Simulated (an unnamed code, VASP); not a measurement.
# Two plane-wave programs on Ag

File INCAR:

```
SYSTEM = Ag
  PREC = Accurate
  ENCUT = 520
  EDIFF = 1E-7
  ISMEAR = -1
  SIGMA = 0.05
  LREAL = .FALSE.
  LASPH = .TRUE.
  NELM = 150
  ALGO = Normal
  ISIF = 2
  LWAVE = .FALSE.
  LCHARG = .FALSE.
  MAGMOM = 0 0 0 0 0 0 0 0 0
  LORBIT = 11
  LSORBIT = .TRUE.
  GGA_COMPAT = .FALSE.
  LORBMOM = .TRUE.
  LMAXMIX = 4
  GGA = PS
  NBANDS = 46
```

The input KPOINTS:

```
Automatic mesh
0
G
  10 10 10
  0 0 0
```

Contents of POSCAR:

```
Ag
1.0
    1.4730471633      0.8504641763      7.2046500000
   -1.4730471633      0.8504641763      7.2046500000
    0.0000000000     -1.7009283525      7.2046500000
Ag
3
Direct
    0.2222810000      0.2222810000      0.2222810000
    0.7777190000      0.7777190000      0.7777190000
    0.0000000000      0.0000000000      0.0000000000
```

Contents of input.yaml:

```yaml
crystal:
  lattice:
    - [1.4730471633, 0.8504641763, 7.20465]
    - [-1.4730471633, 0.8504641763, 7.20465]
    - [0.0, -1.7009283525, 7.20465]
  atoms:
    - { symbol: Ag, position: [0.222281, 0.222281, 0.222281] }
    - { symbol: Ag, position: [0.777719, 0.777719, 0.777719] }
    - { symbol: Ag, position: [0.0, 0.0, 0.0] }
hamiltonian:
  xc: pbesol
  pseudopotentials: { kind: paw_fr }
magnetization:
  noncollinear: true
  spin_orbit: true
kpoints:
  mp_grid: { grid: [10, 10, 10] }
  band_path:
    path:
      - [[0.0, 0.0, 0.0], [0.5, 0.0, 0.0], [0.5, 0.1759562239, -0.1759562239]]
      - [[0.8240437761, 0.5, 0.1759562239], [0.5, 0.5, 0.5], [0.0, 0.0, 0.0], [0.337978112, 0.0, -0.337978112]]
      - [[0.662021888, 0.337978112, 0.0], [0.5, 0.5, 0.0], [0.662021888, 0.662021888, 0.1759562239], [0.5, 0.5, 0.5]]
      - [[0.5, 0.0, 0.0], [0.8240437761, 0.337978112, 0.337978112]]
    npoints: 14
scf:
  occupations: { method: fermi_dirac, width: 0.05 }
  n_extra_bands: 7
output:
  forces: true
  stress: true
  eigenvalues: true
  fatbands: false
  write_density: true
  write_potential: true
  elf: true
  volumetric_format: npy
```

Alike in both runs: functional PBEsol; k mesh 10 × 10 × 10; occupations fermi-dirac, width 0.05 eV; non-collinear spin, spin-orbit coupling.

```csv
,VASP,unnamed code
version,VASP 6.6.1,unnamed code
potentials or method,"VASP PAW PBE potentials, release 64 (Ag)",unnamed-code PAW
plane-wave cutoff (eV),520,420
valence electrons in the cell,33,57
task,single point,band structure
```

```csv
,VASP,unnamed code,unnamed code less VASP
pressure (GPa),-7.5,-7.4,+0.10
"traceless stress, the component that is largest in VASP (GPa)",-0.36,-0.36,0.000
```

VASP's potentials were made for PBE, not for PBEsol. With one functional, cell and mesh, what is left measures potentials, basis and numerics. VASP's potentials hold 33 valence electrons a cell and the unnamed code's 57, so a difference there can come from the potentials and not from the codes.

Cost of the runs:

|  | VASP | unnamed code |
| --- | --- | --- |
| wall time | not given | 92 s |
| run on | 1 core | 2 threads |
| processor | virtual AMD Turin | Arm Neoverse V1 |
| launch command | `mpirun -np 1 vasp_ncl > vasp.out` | `dft run input.yaml --threads 2 --pin off --max-ram 5632MiB --backend cpu --events-out ev --progress --plain --runs-dir out` |

Each run was timed once on a host shared with other jobs, which can slow it. A time includes anything else that the run computed. The unnamed code was a development build.
